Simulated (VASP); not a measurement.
# ZnS (F-43m) in VASP: single point with HSE06

Aim: the single point of ZnS with HSE06.

Everything below comes from runs of VASP 6.6.1. Logs are shortened: lines on timing, memory, paths and dates and some standing lists are left out, and cuts for length are marked.

## 1. The cell of the first run

It takes space group F-43m (No. 216, cubic). The conventional cell has a = 5.356 Å, b = 5.356 Å, c = 5.356 Å, α = 90.00°, β = 90.00°, γ = 90.00°. Within 3.1 Å of Zn (site symmetry -43m) lie 4 S at 2.32 Å. Within 3.1 Å of S (site symmetry -43m) lie 4 Zn at 2.32 Å.

## 2. Single point, HSE06

POSCAR reads:

```
ZnS
1.0
    2.6781340000      2.6781340000      0.0000000000
   -2.6781340000      2.6781340000      0.0000000000
    0.0000000000      0.0000000000      5.3562680000
Zn S
2 2
Direct
    0.0000000000      0.0000000000      0.0000000000
    0.5000000000      0.5000000000      0.5000000000
    0.5000000000      0.0000000000      0.2500000000
    0.0000000000      0.5000000000      0.7500000000
```

INCAR.step1 reads:

```
ALGO = Normal ; EDIFF = 1E-5
ENCUT = 400 ; GGA = PE
GGA_COMPAT = F ; ISIF = 2
ISMEAR = -1 ; LASPH = T
LCHARG = F ; LREAL = F
LWAVE = T ; NBANDS = 26
NELM = 120 ; PREC = Accurate
SIGMA = 0.05
```

INCAR.step2 reads:

```
ALGO = Normal ; EDIFF = 1E-6
ENCUT = 400 ; GGA = PE
GGA_COMPAT = F ; HFSCREEN = 0.2079
ISIF = 2 ; ISMEAR = -1
ISTART = 1 ; LASPH = T
LCHARG = F ; LHFCALC = T
LREAL = F ; LWAVE = F
NBANDS = 26 ; NELM = 120
PREC = Accurate ; PRECFOCK = Normal
SIGMA = 0.05
```

KPOINTS reads:

```
k-points
0
Gamma
  4 4 2
```

Potentials or basis: VASP PAW PBE potentials, release 64 (Zn, S).

Launch:

```
$ cat potpaw_PBE.64/Zn/POTCAR potpaw_PBE.64/S/POTCAR > POTCAR
$ cp INCAR.step1 INCAR
$ mpirun -np 1 vasp_std > vasp.out
$ cp INCAR.step2 INCAR
$ mpirun -np 1 vasp_std > vasp.out
```

OUTCAR:

```text
EDIFF = 1E-6
   ENCUT = 400
   GGA = PE
   HFSCREEN = 0.2079
   ISIF = 2
   ISMEAR = -1
   ISTART = 1
   LASPH = T
   LHFCALC = T
   LREAL = F
   NELM = 120
   PREC = Accurate
   PRECFOCK = Normal

 ion  position               nearest neighbor table
   1  0.000  0.000  0.000-   3 2.32   4 2.32   4 2.32   3 2.32
   2  0.500  0.500  0.500-   3 2.32   4 2.32   3 2.32   4 2.32
   3  0.500  0.000  0.250-   1 2.32   2 2.32   2 2.32   1 2.32
   4  0.000  0.500  0.750-   1 2.32   2 2.32   1 2.32   2 2.32

  LATTYP: Found a simple tetragonal cell.
 ALAT       =     3.7874534247
 C/A-ratio  =     1.4142135624

  Lattice vectors:

 A1 = (   2.6781340000,   2.6781340000,   0.0000000000)
 A2 = (  -2.6781340000,   2.6781340000,   0.0000000000)
 A3 = (   0.0000000000,   0.0000000000,   5.3562680000)

Analysis of symmetry for initial positions (statically):
=====================================================================
 Subroutine PRICEL returns following result:

  LATTYP: Found a face centered cubic cell.
 ALAT       =     5.3562680000

  Lattice vectors:

 A1 = (   0.0000000000,  -2.6781340000,  -2.6781340000)
 A2 = (   2.6781340000,   0.0000000000,  -2.6781340000)
 A3 = (   2.6781340000,  -2.6781340000,  -0.0000000000)

   2 primitive cells build up your supercell.

 Routine SETGRP: Setting up the symmetry group for a
 simple tetragonal supercell.

 Subroutine GETGRP returns: Found  8 space group operations
 (whereof  8 operations were pure point group operations)
 out of a pool of 16 trial point group operations.

The static configuration has the point symmetry D_2d.

Analysis of symmetry for dynamics (positions and initial velocities):
=====================================================================
 Subroutine PRICEL returns following result:

  LATTYP: Found a face centered cubic cell.
 ALAT       =     5.3562680000

  Lattice vectors:

 A1 = (   0.0000000000,  -2.6781340000,  -2.6781340000)
 A2 = (   2.6781340000,   0.0000000000,  -2.6781340000)
 A3 = (   2.6781340000,  -2.6781340000,  -0.0000000000)

   2 primitive cells build up your supercell.

 Routine SETGRP: Setting up the symmetry group for a
 simple tetragonal supercell.

 Subroutine GETGRP returns: Found  8 space group operations
 (whereof  8 operations were pure point group operations)
 out of a pool of 16 trial point group operations.

The dynamic configuration has the point symmetry D_2d.

 Subroutine INISYM returns: Found  8 space group operations
 (whereof  8 operations are pure point group operations),
 and found     2 'primitive' translations

----------------------------------------------------------------------------------------

                                     Primitive cell

  volume of cell :      38.4173

  direct lattice vectors                    reciprocal lattice vectors
     0.000000000 -2.678134000 -2.678134000    -0.186697156 -0.186697156 -0.186697156
     2.678134000  0.000000000 -2.678134000     0.186697156  0.186697156 -0.186697156
     2.678134000 -2.678134000 -0.000000000     0.186697156 -0.186697156  0.186697156

  length of vectors
     3.787453425  3.787453425  3.787453425     0.323368959  0.323368959  0.323368959

  position of ions in fractional coordinates (direct lattice)
     0.000000000  0.000000000  0.000000000
     0.250000000  0.250000000  0.250000000

  ion indices of the primitive-cell ions
   primitive index   ion index
                 1           1
                 2           3

----------------------------------------------------------------------------------------

 KPOINTS: k-points

Automatic generation of k-mesh.
 Grid dimensions read from file:
 generate k-points for:    4    4    2

 Generating k-lattice:

  Cartesian coordinates                     Fractional coordinates (reciprocal lattice)
     0.046674289  0.046674289  0.000000000     0.250000000  0.000000000  0.000000000
    -0.046674289  0.046674289  0.000000000     0.000000000  0.250000000  0.000000000
     0.000000000  0.000000000  0.093348578     0.000000000  0.000000000  0.500000000

  Length of vectors
     0.066007412  0.066007412  0.093348578

  Shift w.r.t. Gamma in fractional coordinates (k-lattice)
     0.000000000  0.000000000  0.000000000

 Subroutine IBZKPT returns following result:
 ===========================================

 Found     12 irreducible k-points:

 Following reciprocal coordinates:
            Coordinates               Weight
  0.000000  0.000000  0.000000      1.000000
  0.250000  0.000000  0.000000      4.000000
  0.500000  0.000000  0.000000      2.000000
  0.250000  0.250000  0.000000      4.000000
  0.500000  0.250000  0.000000      4.000000
  0.500000  0.500000  0.000000      1.000000
  0.000000  0.000000  0.500000      1.000000
  0.250000  0.000000  0.500000      4.000000
  0.500000  0.000000  0.500000      2.000000
  0.250000  0.250000  0.500000      4.000000
  0.500000  0.250000  0.500000      4.000000
  0.500000  0.500000  0.500000      1.000000
   k-points           NKPTS =     12   k-points in BZ     NKDIM =     32   number of bands    NBANDS=     26
   number of dos      NEDOS =    301   number of ions     NIONS =      4
   total plane-waves  NPLWV =  28224
   dimension x,y,z NGX =    28 NGY =   28 NGZ =   36
   dimension x,y,z NGXF=    56 NGYF=   56 NGZF=   72
   ions per type =               2   2
   NGX,Y,Z   is equivalent  to a cutoff of  12.29, 12.29, 11.17 a.u.
   NGXF,Y,Z  is equivalent  to a cutoff of  24.58, 24.58, 22.35 a.u.
 SYSTEM =  unknown system
   PREC   = accura    normal or accurate (medium, high low for compatibility)
   ISTART =      1    job   : 0-new  1-cont  2-samecut
   ICHARG =      0    charge: 1-file 2-atom 10-const
   ISPIN  =      1    spin polarized calculation?
   LNONCOLLINEAR =      F non collinear calculations
   LSORBIT =      F    spin-orbit coupling
   LASPH  =      T    aspherical Exc in radial PAW
   ENCUT  =  400.0 eV  29.40 Ry    5.42 a.u.   6.18  6.18  8.73*2*pi/ulx,y,z
   NELM   =    120;   NELMIN=  2; NELMDL=  0     # of ELM steps
   EDIFF  = 0.1E-05   stopping-criterion for ELM
   LREAL  =      F    real-space projection
   EDIFFG = 0.1E-04   stopping-criterion for IOM
   NSW    =      0    number of steps for IOM
   IBRION =     -1    ionic relax: 0-MD 1-quasi-New 2-CG
   NFREE  =      0    steps in history (QN), initial steepest desc. (CG)
   ISIF   =      2    stress and relaxation
   ISYM   =      3    0-nonsym 1-usesym 2-fastsym
   POTIM  = 0.5000    time-step for ionic-motion
   TEBEG  =    0.0;   TEEND  =   0.0 temperature during run
   PSTRESS=    0.0 pullay stress
   NELECT =      36.0000    total number of electrons
   NUPDOWN=      -1.0000    fix difference up-down
   EMIN   =  10.00;   EMAX   =-10.00  energy-range for DOS
   EFERMI =   0.00;   METHOD = LEGACY
   ISMEAR =    -1;   SIGMA  =   0.05  broadening in eV -4-tet -1-fermi 0-gaus
   EFERMI_NEDOS =   21; number of points for ismear=-14 and -15
   IALGO  =     38    algorithm
   IMIX   =      1    mixing-type and parameters
     AMIX     =   0.40;   BMIX     =  1.00
     AMIX_MAG =   1.60;   BMIX_MAG =  1.00
  volume/ion in A,a.u.               =      19.21       129.63
  Fermi-wavevector in a.u.,A,eV,Ry     =   1.271520  2.402825 21.997415  1.616764
  Thomas-Fermi vector in A             =   2.404449
   LORBIT       =      0    0 simple, 1 ext, 2 COOP (PROOUT), +10 PAW based schemes
   GGA     = PE    functional components
   LHFCALC =     T    Hartree Fock is set to
   PRECFOCK=normal    Normal, Fast or Accurate (Low or Medium for compatibility)
   ENCUT4O =  -1.0   cutoff for four orbital integrals eV
   NKREDX  =     1    reduce k-point grid by
   NKREDY  =     1    reduce k-point grid by
   NKREDZ  =     1    reduce k-point grid by
   AEXX    =    0.2500 exact exchange contribution
   HFSCREEN=    0.2079 screening length (either q_TF or 0.3 A-1)
   HFSCREENC=   0.2079 screening length for correlation (either q_TF or 0.3 A-1)
   ENCUTFOCK=  -1.0 apply spherical cutoff to Coloumb kernel
   IVDW    =     0    specifies the selected vdW correction
   LEPSILON=     F    determine dielectric tensor
   LRPA    =     F    only Hartree local field effects (RPA)
 non-spin polarized calculation
  energy-cutoff  :      400.00
  volume of cell :       76.83
 maximum number of plane-waves:      1426
 NGX is ok and might be reduce to    28

 number of electron      35.9999975 magnetization

 Free energy of the ion-electron system (eV)
  ---------------------------------------------------
  ext. energy  EPLUGINS =         0.00000000
  ---------------------------------------------------
  free energy    TOTEN  =       -16.69045036 eV

  energy without entropy =      -16.69045036  energy(sigma->0) =      -16.69045036

 E-fermi :   2.7818     XC(G=0):  -8.0687

 val. band max:        1.6361632092   @ k =   0.0000   0.0000   0.0000
 cond. band min:       5.0941701988   @ k =   0.0000   0.0000   0.0000
 fundamental gap:      3.4580069895
 Fermi energy:         2.7818346562

 k-point     1 :       0.0000    0.0000    0.0000
  band No.  band energies     occupation
      1     -12.8835      2.00000
      2     -11.4961      2.00000
      3      -6.3097      2.00000
      4      -6.3097      2.00000
      5      -6.3083      2.00000
      6      -6.2085      2.00000
[... 18 lines left out ...]
     25      14.4038      0.00000
     26      14.8690      0.00000

 k-point     2 :       0.2500    0.0000    0.0000
  band No.  band energies     occupation
      1     -12.5485      2.00000
      2     -11.5234      2.00000
      3      -6.2631      2.00000
      4      -6.2617      2.00000
      5      -6.2395      2.00000
      6      -6.1685      2.00000
[... 18 lines left out ...]
     25      12.4893      0.00000
     26      12.9883      0.00000

 k-point     3 :       0.5000    0.0000    0.0000
  band No.  band energies     occupation
      1     -11.8721      2.00000
      2     -11.8721      2.00000
      3      -6.1751      2.00000
      4      -6.1751      2.00000
      5      -6.1538      2.00000
      6      -6.1538      2.00000
[... 18 lines left out ...]
     25      10.9522      0.00000
     26      10.9522      0.00000

 k-point     4 :       0.2500    0.2500    0.0000
  band No.  band energies     occupation
      1     -12.2495      2.00000
      2     -11.4916      2.00000
      3      -6.2791      2.00000
      4      -6.1638      2.00000
      5      -6.1624      2.00000
      6      -6.1370      2.00000
[... 18 lines left out ...]
     25      11.6719      0.00000
     26      11.6734      0.00000

 k-point     5 :       0.5000    0.2500    0.0000
  band No.  band energies     occupation
      1     -11.6924      2.00000
      2     -11.6924      2.00000
      3      -6.1757      2.00000
      4      -6.1757      2.00000
      5      -6.0798      2.00000
      6      -6.0798      2.00000
[... 18 lines left out ...]
     25      13.8145      0.00000
     26      13.8175      0.00000

 k-point     6 :       0.5000    0.5000    0.0000
  band No.  band energies     occupation
      1     -11.4971      2.00000
      2     -11.4971      2.00000
      3      -6.2078      2.00000
      4      -6.2078      2.00000
      5      -5.9796      2.00000
      6      -5.9796      2.00000
[... 18 lines left out ...]
     25      15.5298      0.00000
     26      15.5299      0.00000

 k-point     7 :       0.0000    0.0000    0.5000
  band No.  band energies     occupation
      1     -12.2490      2.00000
      2     -12.2490      2.00000
      3      -6.2781      2.00000
      4      -6.2781      2.00000
      5      -6.1640      2.00000
      6      -6.1640      2.00000
[... 18 lines left out ...]
     25      11.6729      0.00000
     26      11.6729      0.00000

 k-point     8 :       0.2500    0.0000    0.5000
  band No.  band energies     occupation
      1     -12.0550      2.00000
      2     -12.0550      2.00000
      3      -6.2134      2.00000
      4      -6.2134      2.00000
      5      -6.1788      2.00000
      6      -6.1788      2.00000
[... 18 lines left out ...]
     25      10.6659      0.00000
     26      10.6659      0.00000

 k-point     9 :       0.5000    0.0000    0.5000
  band No.  band energies     occupation
      1     -11.8427      2.00000
      2     -11.8427      2.00000
      3      -6.1948      2.00000
      4      -6.1948      2.00000
      5      -6.1942      2.00000
      6      -6.1942      2.00000
[... 18 lines left out ...]
     25      11.9491      0.00000
     26      11.9491      0.00000

 k-point    10 :       0.2500    0.2500    0.5000
  band No.  band energies     occupation
      1     -11.8723      2.00000
      2     -11.8723      2.00000
      3      -6.1757      2.00000
      4      -6.1757      2.00000
      5      -6.1531      2.00000
      6      -6.1531      2.00000
[... 18 lines left out ...]
     25      10.9524      0.00000
     26      10.9524      0.00000

 k-point    11 :       0.5000    0.2500    0.5000
  band No.  band energies     occupation
      1     -11.6739      2.00000
      2     -11.6739      2.00000
      3      -6.1671      2.00000
      4      -6.1671      2.00000
      5      -6.1223      2.00000
      6      -6.1223      2.00000
[... 18 lines left out ...]
     25      12.0869      0.00000
     26      12.0869      0.00000

 k-point    12 :       0.5000    0.5000    0.5000
  band No.  band energies     occupation
      1     -11.4920      2.00000
      2     -11.4920      2.00000
      3      -6.1358      2.00000
      4      -6.1358      2.00000
      5      -6.0524      2.00000
      6      -6.0524      2.00000
[... 18 lines left out ...]
     25      11.0529      0.00000
     26      11.0529      0.00000

------------------------ aborting loop because EDIFF is reached ----------------------------------------

  FORCE on cell =-STRESS in cart. coord.  units (eV):
  Direction    XX          YY          ZZ          XY          YZ          ZX
  --------------------------------------------------------------------------------------
  -------------------------------------------------------------------------------------
  Total        1.4575018      1.4575018      1.2586613      0.0000000      0.0000000      0.0000000
  in kB       30.3922452     30.3922452     26.2459664      0.0000000      0.0000000      0.0000000
  external PRESSURE =      29.0101523 kB  Pullay stress =       0.0000000 kB

 VOLUME and BASIS-vectors are now :
 -----------------------------------------------------------------------------
  energy-cutoff  :      400.00
  volume of cell :       76.83
      direct lattice vectors                 reciprocal lattice vectors
     2.678134000  2.678134000  0.000000000     0.186697156  0.186697156  0.000000000
    -2.678134000  2.678134000  0.000000000    -0.186697156  0.186697156  0.000000000
     0.000000000  0.000000000  5.356268000     0.000000000  0.000000000  0.186697156

 POSITION                                       TOTAL-FORCE (eV/Angst)
 -----------------------------------------------------------------------------------
      0.00000      0.00000      0.00000         0.000000      0.000000      0.000000
      0.00000      2.67813      2.67813         0.000000      0.000000      0.000000
      1.33907      1.33907      1.33907        -0.000000     -0.000000      0.000000
     -1.33907      1.33907      4.01720        -0.000000     -0.000000      0.000000
 -----------------------------------------------------------------------------------
    total drift:                               -0.000008      0.000007      0.000029

  FREE ENERGIE OF THE ION-ELECTRON SYSTEM (eV)
  ---------------------------------------------------
  free  energy   TOTEN  =       -16.6904503642 eV

  energy  without entropy=      -16.6904503641  energy(sigma->0) =      -16.69045036
```

It took 39 min on 1 thread of AMD EPYC 7R13, shared host; peak memory 0.25 GiB.

What came out:

| Quantity | Value |
| --- | --- |
| Free energy | -16.6905 eV |
| Pressure | 2.9 GPa |
| Band gap on the k mesh | 3.46 eV |

Caveat: the k points lie up to 0.59 Å⁻¹ apart; the PAW data sets were made with another functional, which shifts forces and pressure a little.
